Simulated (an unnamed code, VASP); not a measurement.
**One calculation of ZnO, two programs**

```
CELL_PARAMETERS angstrom
3.27074 0.00000 0.00000
-1.63537 2.83254 0.00000
0.00000 0.00000 17.50000
ATOMIC_POSITIONS crystal
Zn 0.33333 0.66667 0.25714
Zn 0.00000 0.00000 0.50286
O 0.66667 0.33333 0.25714
O 0.33333 0.66667 0.50286
```

Alike in both runs: task single point; functional PBE; dispersion D3(BJ); k mesh 9 × 9 × 1; occupations gaussian, width 0.05 eV; no spin polarisation.

|  | VASP | unnamed code |
| --- | --- | --- |
| version | VASP 6.6.1 | unnamed code |
| potentials or method | VASP PAW PBE potentials, release 64 (Zn, O), cutoff 520 eV | scalar-relativistic, plane waves, PAW |
| valence electrons in the cell | 36 | 36 |

|  | VASP | unnamed code | unnamed code less VASP |
| --- | --- | --- | --- |
| gap on the k mesh at the Fermi level (eV) | 1.36 | 1.35 | -0.002 |
| least direct gap on the mesh (eV) | 1.36 | 1.35 | -0.002 |
| rms of the force components (eV/Å) | 0.027 | 0.028 | +0.0007 |

Time and hardware:

|  | VASP | unnamed code |
| --- | --- | --- |
| wall time | not given | 3.6 s |
| run on | 1 core | 1 thread |
| processor | Intel Xeon 8259CL | Arm Neoverse V2 |
| launch command | `mpirun -np 1 vasp_std > vasp.out` | `dft run input.yaml --threads 1 --pin off --max-ram 3072MiB --backend cpu --events-out ev --progress --plain --runs-dir out` |

Each run was timed once on a shared host, so it is rough. A run may also have computed things that aren't shown. The unnamed code was a development build.
